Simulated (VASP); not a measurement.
Input of a VASP 6.6.1 run:

The input POSCAR:

```
Ir
1.0
   -1.5868702431      1.5868702431      1.5868702431
    1.5868702431     -1.5868702431      1.5868702431
    1.5868702431      1.5868702431     -1.5868702431
Ir
1
Direct
    0.0000000000      0.0000000000      0.0000000000
```

INCAR.step1

```
PREC = Accurate
ENCUT = 620
ISMEAR = -1
SIGMA = 0.05
LREAL = False
LASPH = True
NELM = 200
ISPIN = 2
MAGMOM = 0.791
LMAXMIX = 4
NBANDS = 18
GGA = PE
ALGO = Normal
EDIFF = 1E-5
LWAVE = True
LCHARG = False
GGA_COMPAT = False
```

INCAR.step2

```
PREC = Accurate
ENCUT = 620
EDIFF = 1E-6
ISMEAR = -1
SIGMA = 0.05
LREAL = False
LASPH = True
NELM = 200
ALGO = Normal
ISIF = 2
LWAVE = False
LCHARG = False
ISPIN = 2
MAGMOM = 0.791
LORBIT = 11
LMAXMIX = 4
METAGGA = R2SCAN
LMIXTAU = True
NBANDS = 18
ISTART = 1
GGA_COMPAT = False
```

The input KPOINTS:

```
Automatic mesh
0
Gamma
  16 16 16
```

Potentials or basis: VASP PAW PBE potentials, release 64 (Ir_sv_GW).

The run is started by

```console
$ cat potpaw_PBE.64/Ir_sv_GW/POTCAR > POTCAR
$ cp INCAR.step1 INCAR
$ mpirun -np 1 vasp_std > vasp.out
$ cp INCAR.step2 INCAR
$ mpirun -np 1 vasp_std > vasp.out
```

**Question.** Estimate the pressure.

**Answer.** -20.9 GPa.

**Question.** Estimate the site moments.

**Answer.** Ir +0.97 μB.

**Question.** What does it give for the net moment?

**Answer.** 0.83 μB per cell.

Caveat: the cell stands under tension; the PAW data sets were made with another functional, which shifts forces and pressure a little.

The r2SCAN single point behind this needed 2.7 min of wall time on one MPI rank of Intel Xeon Platinum 8488C (Sapphire Rapids). The host was shared with other jobs.
